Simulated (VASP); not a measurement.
A run of VASP 6.6.1:

File INCAR:

```
  PREC = Accurate
  ENCUT = 700
  EDIFF = 1E-6
  ISMEAR = -1
  SIGMA = 0.05
  LREAL = Auto
  LASPH = True
  NELM = 120
  ALGO = Normal
  ISIF = 2
  LWAVE = False
  LCHARG = False
  GGA = PS
  ISYM = -1
  NBANDS = 381
  GGA_COMPAT = False
  KPAR = 1
```

File KPOINTS:

```
explicit points
1
Reciprocal
  0.25000000   0.25000000   0.25000000 1
```

The input POSCAR:

```
Al7Ga9N16
1.0
    9.4499292843      0.0000000000      0.0000000000
    0.0000000000     10.9144297263      0.0000000000
    0.0000000000      0.0000000000     10.2139033554
Ga Al N
27 21 48
Direct
    0.1661190000      0.0830140000      0.2478480000
    0.9997480000      0.3316910000      0.7510340000
    0.4994030000      0.0836800000      0.2499980000
    0.4999720000      0.0839650000      0.7497140000
    0.3326720000      0.3338090000      0.2499930000
    0.3327100000      0.3325080000      0.7499640000
    0.1661970000      0.5844760000      0.7490090000
    0.0005750000      0.8339470000      0.2509970000
    0.6672760000      0.3322360000      0.7470480000
    0.4986690000      0.5825720000      0.7482940000
    0.3321140000      0.8330100000      0.7509930000
    0.8338910000      0.5817450000      0.2518050000
    0.8349480000      0.5830190000      0.7480910000
    0.6663740000      0.8342970000      0.2500120000
    0.6681320000      0.8344710000      0.7500470000
    0.9993240000      0.1662730000      0.4996420000
    0.1658110000      0.4172660000      0.4978280000
    0.0013640000      0.6674690000      0.0000000000
    0.6670800000      0.1656440000      0.0008560000
    0.4990260000      0.4155420000      0.0018430000
    0.3325590000      0.6669470000      0.0028680000
    0.1670840000      0.9161320000      0.5007460000
    0.8341580000      0.4153190000      0.0017860000
    0.6663660000      0.6657400000      0.4990500000
    0.6662140000      0.6670900000      0.0009910000
    0.4992400000      0.9172180000      0.4989040000
    0.8349740000      0.9182280000      0.9988800000
    0.1658870000      0.0828390000      0.7510380000
    0.9999370000      0.3322350000      0.2479590000
    0.1668430000      0.5829240000      0.2504500000
    0.9996850000      0.8346590000      0.7482160000
    0.8339070000      0.0847380000      0.2502740000
    0.8340040000      0.0828370000      0.7482090000
    0.6669630000      0.3328620000      0.2521080000
    0.4991100000      0.5827980000      0.2514950000
    0.3327740000      0.8322980000      0.2483600000
    0.0010520000      0.1658930000      0.9990250000
    0.3332820000      0.1670450000      0.5004770000
    0.3316540000      0.1657860000      0.9980400000
    0.1666030000      0.4156470000      0.0012550000
    0.0005460000      0.6670150000      0.4993070000
    0.6671370000      0.1669340000      0.4979030000
    0.5006360000      0.4156710000      0.4972450000
    0.3329930000      0.6661010000      0.4962200000
    0.1667900000      0.9177940000      0.9981370000
    0.8333020000      0.4153010000      0.4972160000
    0.4985130000      0.9174200000      0.0004440000
    0.8336430000      0.9178180000      0.5003750000
    0.9964820000      0.1677590000      0.1864130000
    0.0004130000      0.1627070000      0.6911710000
    0.3330960000      0.1674460000      0.1834750000
    0.3287590000      0.1642300000      0.6868870000
    0.1627640000      0.4187400000      0.1884050000
    0.1655960000      0.4167700000      0.6880470000
    0.0030200000      0.6652490000      0.1906430000
    0.0004500000      0.6714680000      0.6856430000
    0.6699690000      0.1684470000      0.1925110000
    0.6705850000      0.1637810000      0.6846530000
    0.5040780000      0.4181430000      0.1932410000
    0.4995520000      0.4153890000      0.6833890000
    0.3332860000      0.6654070000      0.1945730000
    0.3328860000      0.6672680000      0.6826050000
    0.1698280000      0.9144630000      0.1849020000
    0.1636090000      0.9187900000      0.6920740000
    0.8327740000      0.4123510000      0.1927000000
    0.8347570000      0.4157870000      0.6833500000
    0.6636450000      0.6646270000      0.1921480000
    0.6666090000      0.6667960000      0.6891240000
    0.4960320000      0.9151000000      0.1867520000
    0.4993600000      0.9164050000      0.6888660000
    0.8338760000      0.9209790000      0.1896120000
    0.8370680000      0.9189290000      0.6873330000
    0.1701710000      0.0846940000      0.4388200000
    0.1663250000      0.0831320000      0.9386900000
    0.9968180000      0.3338470000      0.4342840000
    0.0039010000      0.3310920000      0.9425320000
    0.4992730000      0.0874320000      0.4414610000
    0.4963740000      0.0820090000      0.9416100000
    0.3359330000      0.3312890000      0.4411810000
    0.3295290000      0.3310430000      0.9419760000
    0.1659190000      0.5870400000      0.4367630000
    0.1673650000      0.5791580000      0.9400350000
    0.9962010000      0.8323480000      0.4420940000
    0.0039270000      0.8349910000      0.9349800000
    0.8299620000      0.0813860000      0.4368700000
    0.8369180000      0.0860500000      0.9345280000
    0.6669550000      0.3329740000      0.4391180000
    0.6662650000      0.3329050000      0.9376210000
    0.4964820000      0.5806610000      0.4375710000
    0.4987550000      0.5829020000      0.9387550000
    0.3332070000      0.8301350000      0.4346810000
    0.3329830000      0.8360580000      0.9423620000
    0.8373140000      0.5810320000      0.4426890000
    0.8337870000      0.5829860000      0.9390360000
    0.6702290000      0.8351780000      0.4405880000
    0.6633740000      0.8362070000      0.9412450000
```

Potentials or basis: VASP PAW PBE potentials, release 64 (Ga_d, Al, N).

Run with:

```sh
$ cat potpaw_PBE.64/Ga_d/POTCAR potpaw_PBE.64/Al/POTCAR potpaw_PBE.64/N/POTCAR > POTCAR
$ mpirun -np 4 vasp_std > vasp.out
```

Hardware: 4 MPI ranks on AMD EPYC 7R13 Processor (Zen 3), with other jobs on the host.

Problem. Estimate the wall time of this run.

Solution. Wall time 18 min on 4 MPI ranks on AMD EPYC 7R13 Processor (Zen 3), on a shared host, peak memory 0.6 GiB a rank. Counts: scf iterations 19, k points 1.
